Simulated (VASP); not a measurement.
A run of VASP 6.6.1 is set up as follows.

INCAR

```
PREC = Accurate ; ENCUT = 600
EDIFF = 1E-6 ; ISMEAR = 0
SIGMA = 0.02 ; LREAL = False
LASPH = True ; NELM = 120
ALGO = Normal ; ISIF = 2
LWAVE = False ; LCHARG = False
GGA = PE ; NBANDS = 33
GGA_COMPAT = False
```

KPOINTS

```
Automatic mesh
0
Gamma
  10 10 10
```

POSCAR

```
TiO2
1.0
   -1.8829468796      1.8829468796      4.6394044549
    1.8829468796     -1.8829468796      4.6394044549
    1.8829468796      1.8829468796     -4.6394044549
Ti O
2 4
Direct
    0.0000000000      0.0000000000      0.0000000000
    0.7500000000      0.2500000000      0.5000000000
    0.2120327807      0.2120327807      0.0000000000
    0.9620327807      0.4620327807      0.5000000000
    0.5379672193      0.0379672193      0.5000000000
    0.7879672193      0.7879672193      0.0000000000
```

Potentials or basis: VASP PAW PBE potentials, release 64 (Ti_sv, O).

Launch:

```bash
$ cat potpaw_PBE.64/Ti_sv/POTCAR potpaw_PBE.64/O/POTCAR > POTCAR
$ mpirun -np 1 vasp_std > vasp.out
```

Task: What does it give for the largest force?

Result: 0.030 eV/Å.

Task: Predict the pressure.

Result: 12.1 GPa.

Forces in eV/Å, atoms in the order of the input:
```
Ti   0.000  0.000  0.000
Ti   0.000  0.000  0.000
O    0.000  0.000  0.030
O    0.000  0.000  0.030
O    0.000  0.000 -0.030
O    0.000  0.000 -0.030
```

Caveat: the cell stands under pressure.

Timing: the PBE single point behind this (6 atoms in its input) took 14 min (wall time) on one MPI rank of virtual AMD Turin. The host was shared with other jobs, which can slow a run.
